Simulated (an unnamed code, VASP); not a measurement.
**Two plane-wave programs on MgSe**

```xyz
2
Lattice="0.0000 2.7599 2.7599 2.7374 0.0000 2.7599 2.7374 2.7599 0.0000" Properties=species:S:1:pos:R:3 pbc="T T T"
Mg    0.0000    0.0000    0.0000
Se    2.7374    2.7599    2.7599
```

Alike in both runs: functional PBE; k mesh 5 × 5 × 5; occupations gaussian, width 0.15 eV; no spin polarisation.

The unnamed code relaxed the structure, and its values are those at the end. VASP's run is a single point on that final structure, the one shown.

|  | VASP | unnamed code |
| --- | --- | --- |
| version | VASP 6.6.1 | unnamed code |
| potentials or method | VASP PAW PBE potentials, release 64 (Mg, Se), cutoff 600 eV | scalar-relativistic, plane waves, PAW |
| valence electrons in the cell | 8 | 26 |

```tsv
	VASP	unnamed code	unnamed code less VASP
gap on the k mesh at the Fermi level (eV)	2.12	2.15	+0.023
least direct gap on the mesh (eV)	2.38	2.40	+0.011
pressure (GPa)	0.1	0.2	+0.12
```

With one functional, cell and mesh, what is left measures potentials, basis and numerics. VASP's potentials hold 8 valence electrons a cell and the unnamed code's 26, so a difference there can come from the potentials and not from the codes.

Cost of the runs:

|  | unnamed code | VASP |
| --- | --- | --- |
| wall time | 35 s | not given |
| run on | 1 thread | 1 core |
| processor | Intel Xeon at 2.3 GHz | Intel Xeon 6975P-C (Granite Rapids) |
| launch command | `dft run input.yaml --threads 1 --pin off --max-ram 2304MiB --backend cpu --events-out ev --progress --plain --runs-dir out` | `mpirun -np 1 vasp_std > vasp.out` |

Each time is that of a single run on a shared host, so it is rough. The unnamed code's time covers its whole relaxation, of 13 steps. The unnamed code was a development build. These times show the scale of the cost.
